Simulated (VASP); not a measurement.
# Zr2N (P1) in VASP: single point with PBEsol

Aim: the single point of Zr2N with PBEsol.

All numbers are computed with VASP 6.6.1; they aren't measurements. Logs are shortened: lines on timing, memory, paths and dates and some standing lists are left out, and cuts for length are marked.

### 1 The cell of the first run

The typed cell holds 6 atoms: a = 5.412 Å, b = 5.369 Å, c = 3.332 Å, α = 89.64°, β = 90.22°, γ = 88.64°.

### 2 Single point, PBEsol (atoms moved at random and the cell strained at random)

Contents of INCAR:

```
SYSTEM = Zr2N
  PREC = Accurate
  ENCUT = 520
  EDIFF = 1E-6
  ISMEAR = 0
  SIGMA = 0.1
  LREAL = .False.
  LASPH = .True.
  NELM = 100
  ALGO = Normal
  ISIF = 2
  LWAVE = .False.
  LCHARG = .True.
  GGA = PS
  LELF = .True.
  LVHAR = .True.
  NBANDS = 38
```

Contents of KPOINTS:

```
regular mesh
0
Gamma
  6 6 8
  0 0 0
```

Contents of POSCAR:

```
Zr2N
1.0
    5.4116920015      0.0641810053     -0.0105989888
    0.0641810053      5.3685145407      0.0170933839
   -0.0064768525      0.0104454613      3.3323188630
Zr N
4 2
Direct
    0.3053222183      0.2989288023      0.0078890123
    0.7103364472      0.6874281378     -0.0024307968
    0.8029136314      0.2149180654      0.5113314201
    0.2067698786      0.7950469328      0.4891571630
    0.0011679288      0.0049348488     -0.0003489199
    0.5006021249      0.5102645533      0.5057727432
```

Potentials or basis: VASP PAW PBE potentials, release 64 (Zr_sv, N).

The run is started by

```sh
> cat potpaw_PBE.64/Zr_sv/POTCAR potpaw_PBE.64/N/POTCAR > POTCAR
> mpirun -np 1 vasp_std > vasp.out
```

OUTCAR:

```text
SYSTEM = Zr2N
   PREC = Accurate
   ENCUT = 520
   EDIFF = 1E-6
   ISMEAR = 0
   LREAL = .False.
   LASPH = .True.
   NELM = 100
   ISIF = 2
   GGA = PS

 ion  position               nearest neighbor table
   1  0.305  0.299  0.008-   6 2.29   6 2.29   5 2.31   2 3.06   4 3.15   3 3.19   3 3.19   4 3.19
                             4 3.20   3 3.22   3 3.24   4 3.27   2 3.79
   2  0.710  0.687  0.998-   6 2.22   6 2.26   5 2.35   3 3.05   1 3.06   3 3.08   4 3.21   4 3.23
                             4 3.24   4 3.24   3 3.30   3 3.37   1 3.79
   3  0.803  0.215  0.511-   5 2.23   6 2.25   5 2.30   2 3.05   2 3.08   4 3.10   1 3.19   1 3.19
                             1 3.22   1 3.24   2 3.30   2 3.37   4 3.85
   4  0.207  0.795  0.489-   6 2.18   5 2.25   5 2.32   3 3.10   1 3.15   1 3.19   1 3.20   2 3.21
                             2 3.23   2 3.24   2 3.24   1 3.27   3 3.85
   5  0.001  0.005  1.000-   3 2.23   4 2.25   3 2.30   1 2.31   4 2.32   2 2.35
   6  0.501  0.510  0.506-   4 2.18   2 2.22   3 2.25   2 2.26   1 2.29   1 2.29

  LATTYP: Found a triclinic cell.
 ALAT       =     5.3689253821
 B/A-ratio  =     1.4367094724
 C/A-ratio  =     0.6206719765
 COS(alpha) =     0.0016698366
 COS(beta)  =     0.0062948376
 COS(gamma) =     0.7127372417

  Lattice vectors:

 A1 = (  -0.0641810053,  -5.3685145407,  -0.0170933839)
 A2 = (  -5.4758730068,  -5.4326955460,  -0.0064943951)
 A3 = (   0.0064768525,  -0.0104454613,  -3.3323188630)

Analysis of symmetry for initial positions (statically):
=====================================================================
 Subroutine PRICEL returns:
 Original cell was already a primitive cell.

 Routine SETGRP: Setting up the symmetry group for a
 triclinic supercell.

 Subroutine GETGRP returns: Found  1 space group operations
 (whereof  1 operations were pure point group operations)
 out of a pool of  2 trial point group operations.

The static configuration has the point symmetry C_1 .

Analysis of symmetry for dynamics (positions and initial velocities):
=====================================================================
 Subroutine PRICEL returns:
 Original cell was already a primitive cell.

 Routine SETGRP: Setting up the symmetry group for a
 triclinic supercell.

 Subroutine GETGRP returns: Found  1 space group operations
 (whereof  1 operations were pure point group operations)
 out of a pool of  2 trial point group operations.

The dynamic configuration has the point symmetry C_1 .

 Subroutine INISYM returns: Found  1 space group operations
 (whereof  1 operations are pure point group operations),
 and found     1 'primitive' translations

----------------------------------------------------------------------------------------

                                     Primitive cell

  volume of cell :      96.7979

  direct lattice vectors                    reciprocal lattice vectors
     5.411692001  0.064181005 -0.010598989     0.184812025 -0.002210608  0.000366139
     0.064181005  5.368514541  0.017093384    -0.002210608  0.186299567 -0.000588270
    -0.006476852  0.010445461  3.332318863     0.000599165 -0.000962669  0.300095512

  length of vectors
     5.412082950  5.368925382  3.332341528     0.184825609  0.186313611  0.300097654

  position of ions in fractional coordinates (direct lattice)
     0.305322218  0.298928802  0.007889012
     0.710336447  0.687428138  0.997569203
     0.802913631  0.214918065  0.511331420
     0.206769879  0.795046933  0.489157163
     0.001167929  0.004934849  0.999651080
     0.500602125  0.510264553  0.505772743

  ion indices of the primitive-cell ions
   primitive index   ion index
                 1           1
                 2           2
                 3           3
                 4           4
                 5           5
                 6           6

----------------------------------------------------------------------------------------

 KPOINTS: regular mesh

Automatic generation of k-mesh.
 Grid dimensions read from file:
 generate k-points for:    6    6    8

 Generating k-lattice:

  Cartesian coordinates                     Fractional coordinates (reciprocal lattice)
     0.030802004 -0.000368435  0.000061023     0.166666667 -0.000000000  0.000000000
    -0.000368435  0.031049928 -0.000098045     0.000000000  0.166666667  0.000000000
     0.000074896 -0.000120334  0.037511939     0.000000000 -0.000000000  0.125000000

  Length of vectors
     0.030804268  0.031052268  0.037512207

  Shift w.r.t. Gamma in fractional coordinates (k-lattice)
     0.000000000  0.000000000  0.000000000

 Subroutine IBZKPT returns following result:
 ===========================================

 Found    148 irreducible k-points:

 Following reciprocal coordinates:
            Coordinates               Weight
  0.000000  0.000000  0.000000      1.000000
  0.166667  0.000000  0.000000      2.000000
  0.333333  0.000000  0.000000      2.000000
  0.500000 -0.000000  0.000000      1.000000
  0.000000  0.166667  0.000000      2.000000
  0.166667  0.166667  0.000000      2.000000
[... 16 lines left out ...]
  0.333333 -0.000000  0.125000      2.000000
  0.500000 -0.000000  0.125000      2.000000
 [... further k-points ...]
   k-points           NKPTS =    148   k-points in BZ     NKDIM =    148   number of bands    NBANDS=     38
   number of dos      NEDOS =    301   number of ions     NIONS =      6
   total plane-waves  NPLWV =  44800
   dimension x,y,z NGX =    40 NGY =   40 NGZ =   28
   dimension x,y,z NGXF=    80 NGYF=   80 NGZF=   56
   ions per type =               4   2
   NGX,Y,Z   is equivalent  to a cutoff of  12.29, 12.39, 13.97 a.u.
   NGXF,Y,Z  is equivalent  to a cutoff of  24.57, 24.77, 27.94 a.u.
 SYSTEM =  Zr2N
   PREC   = accura    normal or accurate (medium, high low for compatibility)
   ISTART =      0    job   : 0-new  1-cont  2-samecut
   ICHARG =      2    charge: 1-file 2-atom 10-const
   ISPIN  =      1    spin polarized calculation?
   LNONCOLLINEAR =      F non collinear calculations
   LSORBIT =      F    spin-orbit coupling
   LASPH  =      T    aspherical Exc in radial PAW
   ENCUT  =  520.0 eV  38.22 Ry    6.18 a.u.  10.06  9.98  6.20*2*pi/ulx,y,z
   NELM   =    100;   NELMIN=  2; NELMDL= -5     # of ELM steps
   EDIFF  = 0.1E-05   stopping-criterion for ELM
   LREAL  =      F    real-space projection
   EDIFFG = 0.1E-04   stopping-criterion for IOM
   NSW    =      0    number of steps for IOM
   IBRION =     -1    ionic relax: 0-MD 1-quasi-New 2-CG
   NFREE  =      0    steps in history (QN), initial steepest desc. (CG)
   ISIF   =      2    stress and relaxation
   ISYM   =      2    0-nonsym 1-usesym 2-fastsym
   POTIM  = 0.5000    time-step for ionic-motion
   TEBEG  =    0.0;   TEEND  =   0.0 temperature during run
   PSTRESS=    0.0 pullay stress
   NELECT =      58.0000    total number of electrons
   NUPDOWN=      -1.0000    fix difference up-down
   EMIN   =  10.00;   EMAX   =-10.00  energy-range for DOS
   EFERMI =   0.00;   METHOD = LEGACY
   ISMEAR =     0;   SIGMA  =   0.10  broadening in eV -4-tet -1-fermi 0-gaus
   EFERMI_NEDOS =   21; number of points for ismear=-14 and -15
   IALGO  =     38    algorithm
   IMIX   =      4    mixing-type and parameters
     AMIX     =   0.40;   BMIX     =  1.00
     AMIX_MAG =   1.60;   BMIX_MAG =  1.00
  volume/ion in A,a.u.               =      16.13       108.87
  Fermi-wavevector in a.u.,A,eV,Ry     =   1.380158  2.608120 25.916866  1.904836
  Thomas-Fermi vector in A             =   2.505061
   LORBIT       =      0    0 simple, 1 ext, 2 COOP (PROOUT), +10 PAW based schemes
   GGA     = PS    functional components
   LHFCALC =     F    Hartree Fock is set to
   AEXX    =    0.0000 exact exchange contribution
   IVDW    =     0    specifies the selected vdW correction
   LEPSILON=     F    determine dielectric tensor
   LRPA    =     F    only Hartree local field effects (RPA)
 non-spin polarized calculation
 Gauss-broadening in eV      SIGMA  =   0.10
  energy-cutoff  :      520.00
  volume of cell :       96.80
 maximum number of plane-waves:      2628
   NGX = 21   NGY = 19   NGZ = 13

 number of electron      58.0000000 magnetization

 Free energy of the ion-electron system (eV)
  ---------------------------------------------------
  ext. energy  EPLUGINS =         0.00000000
  ---------------------------------------------------
  free energy    TOTEN  =       -61.59687855 eV

  energy without entropy =      -61.58195691  energy(sigma->0) =      -61.58941773

 E-fermi :   9.5709     XC(G=0): -11.8323

 val. band max:        9.5622663614   @ k =   0.3333   0.0000   0.2500
 cond. band min:       9.5717826171   @ k =  -0.3333   0.3333   0.2500
 fundamental gap:      0.0095162557
 Fermi energy:         9.5708594914

 k-point     1 :       0.0000    0.0000    0.0000
  band No.  band energies     occupation
      1     -39.0345      2.00000
      2     -38.9063      2.00000
      3     -38.8596      2.00000
      4     -38.8151      2.00000
      5     -17.9870      2.00000
      6     -17.3725      2.00000
[... 30 lines left out ...]
     37      12.5854      0.00000
     38      12.6293      0.00000

 k-point     2 :       0.1667    0.0000    0.0000
  band No.  band energies     occupation
      1     -39.0261      2.00000
      2     -38.9124      2.00000
      3     -38.8609      2.00000
      4     -38.8164      2.00000
      5     -17.9416      2.00000
      6     -17.3732      2.00000
[... 30 lines left out ...]
     37      12.6327      0.00000
     38      12.8779      0.00000

 k-point     3 :       0.3333    0.0000    0.0000
  band No.  band energies     occupation
      1     -39.0034      2.00000
      2     -38.9336      2.00000
      3     -38.8586      2.00000
      4     -38.8209      2.00000
      5     -17.8209      2.00000
      6     -17.4956      2.00000
[... 30 lines left out ...]
     37      12.8396      0.00000
     38      13.2417      0.00000

 k-point     4 :       0.5000   -0.0000    0.0000
  band No.  band energies     occupation
      1     -38.9806      2.00000
      2     -38.9565      2.00000
      3     -38.8551      2.00000
      4     -38.8245      2.00000
      5     -17.6803      2.00000
      6     -17.6381      2.00000
[... 30 lines left out ...]
     37      12.9131      0.00000
     38      13.0826      0.00000
[... 703 lines left out ...]
      4     -38.8182      2.00000
      5     -17.9003      2.00000
      6     -17.3437      2.00000
[... 30 lines left out ...]
     37      12.5294      0.00000
     38      13.2302      0.00000

 k-point    23 :       0.3333   -0.0000    0.1250
  band No.  band energies     occupation
      1     -38.9933      2.00000
      2     -38.9267      2.00000
      3     -38.8560      2.00000
      4     -38.8213      2.00000
      5     -17.7840      2.00000
      6     -17.4633      2.00000
[... 30 lines left out ...]
     37      12.9686      0.00000
     38      13.6665      0.00000

 k-point    24 :       0.5000   -0.0000    0.1250
  band No.  band energies     occupation
      1     -38.9725      2.00000
      2     -38.9478      2.00000
      3     -38.8541      2.00000
      4     -38.8231      2.00000
      5     -17.6516      2.00000
      6     -17.6011      2.00000
[... 30 lines left out ...]
     37      13.3287      0.00000
     38      13.4928      0.00000

 [... further k-points ...]

------------------------ aborting loop because EDIFF is reached ----------------------------------------

  FORCE on cell =-STRESS in cart. coord.  units (eV):
  Direction    XX          YY          ZZ          XY          YZ          ZX
  --------------------------------------------------------------------------------------
  -------------------------------------------------------------------------------------
  Total       -1.8716494     -0.8303850     -3.7879067     -2.0379969     -0.4159409      0.4281003
  in kB      -30.9791108    -13.7443420    -62.6965630    -33.7324569     -6.8845590      7.0858181
  external PRESSURE =     -35.8066719 kB  Pullay stress =       0.0000000 kB

 VOLUME and BASIS-vectors are now :
 -----------------------------------------------------------------------------
  energy-cutoff  :      520.00
  volume of cell :       96.80
      direct lattice vectors                 reciprocal lattice vectors
     5.411692001  0.064181005 -0.010598989     0.184812025 -0.002210608  0.000366139
     0.064181005  5.368514541  0.017093384    -0.002210608  0.186299567 -0.000588270
    -0.006476852  0.010445461  3.332318863     0.000599165 -0.000962669  0.300095512

 POSITION                                       TOTAL-FORCE (eV/Angst)
 -----------------------------------------------------------------------------------
      1.67144      1.62448      0.02816        -0.487006     -0.289833     -0.152567
      3.88178      3.74648      3.32844         0.154590      1.533924      0.171098
      4.35560      1.21066      1.69908         0.182754     -0.826944     -0.290417
      1.16683      4.28660      1.64143        -0.333673      0.502194      0.412386
      0.00016      0.03701      3.33123         0.176156     -0.301442      0.047012
      2.73858      2.77677      1.68881         0.307178     -0.617900     -0.187513
 -----------------------------------------------------------------------------------
    total drift:                                0.000056     -0.000205      0.000047

  FREE ENERGIE OF THE ION-ELECTRON SYSTEM (eV)
  ---------------------------------------------------
  free  energy   TOTEN  =       -61.5968785485 eV

  energy  without entropy=      -61.5819569054  energy(sigma->0) =      -61.58941773
```

Wall time 4.9 min (1 thread of AMD EPYC 9R45 (Zen 5), shared host); peak memory 0.46 GiB.

What came out:

| Quantity | Value |
| --- | --- |
| Free energy | -61.5969 eV |
| Pressure | -3.6 GPa |
| Largest force | 1.551 eV/Å |
| Band gap on the k mesh | zero (band 29 reaches 10.85 eV, above the bottom of band 30 at 8.61 eV) |

Forces in eV/Å, atoms in the order of the input:
```
Zr  -0.487 -0.290 -0.153
Zr   0.155  1.534  0.171
Zr   0.183 -0.827 -0.290
Zr  -0.334  0.502  0.412
N    0.176 -0.301  0.047
N    0.307 -0.618 -0.188
```

Stress tensor (GPa, compression positive):
```
-3.10 -3.37  0.71
-3.37 -1.37 -0.69
 0.71 -0.69 -6.27
```

Levels at points of the mesh, in eV from the Fermi level:
```
           k point  band 26  band 27  band 28  band 29  band 30  band 31  band 32  band 33
(0.00, 0.00, 0.00)    -1.92     0.29     0.61     0.66     0.89     1.15     1.22     1.30
(0.50, 0.00, 0.00)    -1.88    -0.99    -0.93     1.28     1.30     1.42     1.52     1.75
(0.00, 0.50, 0.00)    -1.80    -1.10    -0.74     1.19     1.29     1.50     1.56     1.70
(0.50, 0.50, 0.00)    -1.41    -1.10    -0.95     0.85     1.04     1.27     1.40     1.41
(0.00, 0.00, 0.50)    -1.22    -1.18    -1.14    -1.06    -0.96     1.87     2.01     3.07
(0.50, 0.00, 0.50)    -1.67    -0.97    -0.93    -0.82    -0.57     1.33     1.73     3.15
(0.00, 0.50, 0.50)    -1.71    -0.94    -0.88    -0.74    -0.72     1.39     1.65     3.14
(0.50, 0.50, 0.50)    -1.39    -0.87    -0.81    -0.36    -0.27     1.07     1.13     2.55
```

Caveat: the cell differs from its parent crystal (atoms moved at random and the cell strained at random); the PAW data sets were made with another functional, which shifts forces and pressure a little.
